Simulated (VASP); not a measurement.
**GaBi2Sb3S: single point with PBE**

The system is GaBi2Sb3S.

```
Ga Sb Bi S
1.0
     5.43344    0.00000    0.00000
    -2.71672    4.70550    0.00000
     0.00000    0.00000   10.66937
Ga Sb Bi S
1 3 2 1
Direct
  0.00000 0.00000 0.00000
  0.33333 0.66667 0.72930
  0.33333 0.66667 0.27070
  0.00000 0.00000 0.50000
  0.33333 0.66667 0.00000
  0.66667 0.33333 0.50000
  0.33333 0.66667 0.50000
```

The cell was generated, and may not be a known phase.

```yaml
Program: VASP 6.6.1
Task: single point
Functional: PBE
Potentials_or_basis: VASP PAW PBE potentials, release 64 (Ga_d, Sb, Bi_d, S)
Cutoff: 500 eV
k_mesh: 3 × 3 × 2
Occupations: gaussian, width 0.15 eV
Spin: no spin polarisation
```

The pressure is 0.0 GPa, the largest force is 0.019 eV/Å and the band gap on the k mesh is zero (bands 32 and 33 overlap by 0.45 eV).

Forces in eV/Å, atoms in the order of the input:
```
Ga   0.000  0.000  0.000
Sb   0.000  0.000  0.019
Sb   0.000  0.000 -0.019
Sb   0.000  0.000  0.000
Bi   0.000  0.000  0.000
Bi   0.000  0.000  0.000
S    0.000  0.000  0.000
```

Stress tensor (GPa, compression positive):
```
-0.03  0.00  0.00
 0.00 -0.03  0.00
 0.00  0.00  0.07
```

Levels at points of the mesh, in eV from the Fermi level:
```csv
k point,band 30,band 31,band 32,band 33,band 34,band 35
"(0.00, 0.00, 0.00)",-1.62,-0.66,-0.66,0.22,0.88,0.88
"(0.00, 0.00, 0.50)",-1.86,-1.58,0.04,0.04,0.24,0.24
```

It took 120 s on 1 thread of Intel(R) Xeon(R) Processor (Emerald Rapids) (shared host), peak memory 0.39 GiB.

Caveat: the k points lie up to 0.45 Å⁻¹ apart; spin-orbit coupling is left out, which moves the levels of the heavy elements.
